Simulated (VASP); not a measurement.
Wanted: the native input for a VASP 6.6.1 run.

```yaml
Task: dielectric tensor
Functional: PBE
Potentials_or_basis: VASP PAW PBE potentials, release 64 (K_sv, Cd, C, O, F)
Cutoff: 520 eV
k_mesh: 6 × 6 × 6
Occupations: gaussian, width 0.01 eV
Spin: no spin polarisation
Dipole_correction: no
Further_INCAR_settings: ALGO = Normal; EDIFF = 1e-08
```

The structure of KCdCO3F lies in POSCAR:

```
KCdCO3F
1.0
    5.0419290554      0.0000000000      0.0000000000
   -2.5209645277      4.3664386461      0.0000000000
    0.0000000000      0.0000000000      4.4240642867
K Cd C O F
1 1 1 3 1
Direct
    0.0000000000      0.0000000000      0.0000000000
    0.6666666667      0.3333333333      0.5000000000
    0.3333333333      0.6666666667      0.5000000000
    0.1864134963      0.3728269925      0.5000000000
    0.1864134963      0.8135865037      0.5000000000
    0.6271730075      0.8135865037      0.5000000000
    0.6666666667      0.3333333333      0.0000000000
```

One way to write it, as run:

INCAR

```
SYSTEM = KCdCO3F
PREC = Accurate
ENCUT = 520
EDIFF = 1E-8
ISMEAR = 0
SIGMA = 0.01
LREAL = .FALSE.
LASPH = .TRUE.
NELM = 100
ALGO = Normal
ISIF = 2
LWAVE = .FALSE.
LCHARG = .FALSE.
GGA = PE
LEPSILON = .TRUE.
KPAR = 4
```

KPOINTS

```
regular mesh
0
G
  6 6 6
  0 0 0
```

Potentials or basis: VASP PAW PBE potentials, release 64 (K_sv, Cd, C, O, F).

Run with:

```sh
$ cat potpaw_PBE.64/K_sv/POTCAR potpaw_PBE.64/Cd/POTCAR potpaw_PBE.64/C/POTCAR potpaw_PBE.64/O/POTCAR potpaw_PBE.64/F/POTCAR > POTCAR
$ mpirun -np 4 vasp_std > vasp.out
```

Results of the run:

The band gap on the k mesh is 2.00 eV and the electronic dielectric tensor (diagonal) is 2.95, 2.95, 2.42. The born charges (mean of the diagonal) is K +1.22; Cd +2.54; C +1.95; O -1.49; F -1.22 e.

Wall time 12 min on 4 MPI ranks on Intel(R) Xeon(R) Platinum 8259CL CPU @ 2.50GHz (Skylake/Cascade Lake), with other jobs on the host, peak memory 0.7 GiB a rank.
